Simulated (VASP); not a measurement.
# Ge16N (a cell with a defect): single point with PBE+D3(BJ)

System: Ge16N (a cell with a defect).

```xyz
17
Lattice="0.0000 5.6600 5.6600 5.6600 0.0000 5.6600 5.6600 5.6600 0.0000" Properties=species:S:1:pos:R:3 pbc="T T T"
Ge    0.0338   -0.0279    0.3052
Ge    1.4123    1.4653    1.8678
Ge    2.1015    2.1674   -0.3568
Ge    3.8952    4.1282    0.4529
Ge    2.5736   -0.1650    3.1951
Ge    4.1470    1.1438    4.5015
Ge    5.4686    3.0193    3.2217
Ge    6.8041    4.3446    4.8289
Ge    0.1007    3.2736    2.9619
Ge    1.3774    4.2650    4.7153
Ge    2.7642    5.4786    2.7348
Ge    4.0735    7.4305    4.0117
Ge    2.8001    2.6176    5.9456
Ge    4.1165    4.4666    7.3122
Ge    5.5653    6.2435    5.6431
Ge    6.9889    7.1361    7.4806
N     3.9707    4.0167    2.1606
```

```json
{
 "Program": "VASP 6.6.1",
 "Task": "single point",
 "Functional": "PBE",
 "Dispersion": "D3(BJ)",
 "Potentials or basis": "VASP PAW PBE potentials, release 64 (Ge_d, N)",
 "Cutoff": "520 eV",
 "k mesh": "2 × 2 × 2",
 "Occupations": "fermi-dirac, width 0.15 eV",
 "Spin": "no spin polarisation",
 "Dipole correction": "no",
 "Further INCAR settings": "LREAL = Auto; ALGO = Normal; EDIFF = 1e-07; NBANDS = 128"
}
```

| Quantity | Value |
| --- | --- |
| Pressure | 4.0 GPa |
| Largest force | 4.003 eV/Å |
| Band gap on the k mesh | zero (an odd number of electrons rules out a gap without spin polarisation) |
| Dispersion energy per atom | -0.292 eV |

Forces in eV/Å, atoms in the order of the input:
```
Ge   0.601  2.058  0.749
Ge  -0.660  0.157 -0.077
Ge  -0.360 -0.184  0.103
Ge  -1.147 -0.940 -3.138
Ge   0.325 -0.155  0.194
Ge   0.306  1.252 -0.226
Ge  -1.067 -0.367 -0.456
Ge   0.072  0.210 -0.414
Ge  -0.168 -0.516 -0.265
Ge   1.847 -0.532 -1.157
Ge   0.999 -1.024  1.807
Ge   0.465 -1.017 -0.288
Ge   0.552  1.045  0.053
Ge   0.121 -0.091 -1.464
Ge  -0.840 -0.363  1.026
Ge  -1.291  0.740 -0.433
N    0.246 -0.273  3.986
```

Stress tensor (GPa, compression positive):
```
 3.72 -0.52 -0.60
-0.52  2.36  0.33
-0.60  0.33  5.79
```

Levels at points of the mesh, in eV from the Fermi level:
| k point | band 112 | band 113 | band 114 | band 115 | band 116 | band 117 |
| --- | --- | --- | --- | --- | --- | --- |
| (0.00, 0.00, 0.00) | -0.82 | -0.68 | -0.56 | -0.21 | -0.14 | 0.00 |
| (0.50, 0.00, 0.00) | -0.82 | -0.60 | -0.09 | 0.15 | 0.70 | 0.78 |
| (0.00, 0.50, 0.00) | -0.68 | -0.50 | -0.22 | 0.23 | 0.38 | 0.59 |
| (0.00, 0.00, 0.50) | -1.00 | -0.66 | -0.43 | -0.13 | 0.24 | 0.42 |
| (0.50, 0.50, 0.50) | -1.08 | -0.78 | -0.35 | -0.14 | 0.31 | 0.67 |
| (0.50, 0.50, 0.00) | -1.08 | -0.81 | -0.37 | 0.28 | 0.53 | 0.94 |
| (0.00, 0.50, 0.50) | -1.10 | -1.06 | -0.84 | 0.84 | 0.92 | 1.19 |
| (0.50, 0.00, 0.50) | -1.17 | -0.98 | -0.70 | 0.70 | 1.03 | 1.16 |

It took 18 min on 1 thread of Intel(R) Xeon(R) Platinum 8259CL CPU @ 2.50GHz (Skylake/Cascade Lake) (shared host), peak memory 0.6 GiB.

Caveat: the k points lie up to 0.48 Å⁻¹ apart, too coarse for converged energies and pressures of a metal; an odd number of electrons without spin polarisation forces a metal; a magnetic or distorted state may lie lower.
